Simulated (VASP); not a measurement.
Input of a VASP 6.6.1 run:

The input INCAR:

```
  PREC = Accurate
  ENCUT = 500
  EDIFF = 1E-7
  ISMEAR = 0
  SIGMA = 0.1
  LREAL = F
  LASPH = T
  NELM = 120
  ALGO = Normal
  ISIF = 3
  LWAVE = F
  LCHARG = F
  GGA = PS
  IBRION = 2
  NSW = 90
  EDIFFG = -0.04
  GGA_COMPAT = F
  NELMIN = 4
```

KPOINTS

```
regular mesh
0
Gamma
  6 6 6
```

POSCAR

```
Pd
1.0
    0.0000000000      1.8918541015      4.5602133798
    1.8351820128      0.0000000000      4.5602133798
    1.8351820128      1.8918541015      0.0000000000
Pd
2
Direct
    0.1387932120      0.1387932120      0.8612067880
    0.8612067880      0.8612067880      0.1387932120
```

Potentials or basis: VASP PAW PBE potentials, release 64 (Pd).

The run is started by

```console
$ cat potpaw_PBE.64/Pd/POTCAR > POTCAR
$ mpirun -np 1 vasp_std > vasp.out
```

Question: What does it give for the relaxed volume?

Answer: 15.80 Å³/atom.

Question: What does it give for the space group after relaxing (to 0.1 Å)?

Answer: Fmmm (No. 69).

Question: What does it give for the band gap on the k mesh?

Answer: Zero (bands 10 and 11 overlap by 1.43 eV).

Question: What does it give for the relaxed cell?

Answer: a = 4.900 Å, b = 4.884 Å, c = 2.644 Å, α = 74.67°, β = 73.98°, γ = 31.36°.

Forces on the atoms (eV/Å):
```
Pd   0.000  0.000 -0.008
Pd   0.000  0.000  0.008
```

Caveat: the k points lie up to 0.41 Å⁻¹ apart in the final cell, too coarse for converged energies and pressures of a metal; the PAW data sets were made with another functional, which shifts forces and pressure a little.

Timing: the PBEsol cell relaxation behind this (2 atoms in its input) took 70 s of wall time on one MPI rank of Intel Xeon (Emerald Rapids). The host was shared, so the time is rough.
